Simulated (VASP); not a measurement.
Here is a VASP 6.6.1 calculation.

File INCAR:

```
ALGO = Normal ; EDIFF = 1E-6
EDIFFG = -0.01 ; ENCUT = 600
GGA = PE ; IBRION = 2
ISIF = 3 ; ISMEAR = 0
LASPH = T ; LCHARG = F
LREAL = F ; LWAVE = F
NELM = 80 ; NSW = 100
PREC = Accurate ; SIGMA = 0.1
```

File KPOINTS:

```
k-points
0
Gamma
  8 8 8
```

POSCAR

```
Al3H
1.0
    4.7632030773      0.0000000000      0.0000000000
    0.0000000000      5.4676227013      0.0000000000
   -0.6431472070      0.0000000000      4.7759895020
Al H
6 2
Direct
    0.9835115756      0.0000000000      0.5835049657
    0.9831372465      0.5000000000      0.5739084707
    0.5893306610      0.0000000000      0.9946744146
    0.4600371070      0.5000000000      0.9856759334
    0.4723471699      0.7533071720      0.4791442612
    0.4723471699      0.2466928280      0.4791442612
    0.0817656425      0.5000000000      0.9456139852
    0.9576571492      0.0000000000      0.9581989983
```

Potentials or basis: VASP PAW PBE potentials, release 64 (Al, H).

Launch:

```bash
$ cat potpaw_PBE.64/Al/POTCAR potpaw_PBE.64/H/POTCAR > POTCAR
$ mpirun -np 1 vasp_std > vasp.out
```

Q: What does it give for the band gap on the k mesh?

A: Zero (bands 10 and 11 overlap by 3.84 eV).

Q: Predict the relaxed cell.

A: a = 4.647 Å, b = 5.658 Å, c = 4.718 Å, α = 90.00°, β = 90.21°, γ = 90.00°.

Forces on the atoms (eV/Å):
```
Al   0.003  0.000  0.006
Al   0.000  0.000  0.004
Al  -0.006  0.000 -0.003
Al  -0.004  0.000 -0.005
Al   0.002 -0.001 -0.003
Al   0.002  0.001 -0.003
H   -0.006  0.000  0.001
H    0.009  0.000  0.003
```

The PBE cell relaxation behind this (8 atoms in its input) took 1.9 h on one MPI rank of Intel Xeon 8259CL. The host was shared with other jobs, which can slow a run.
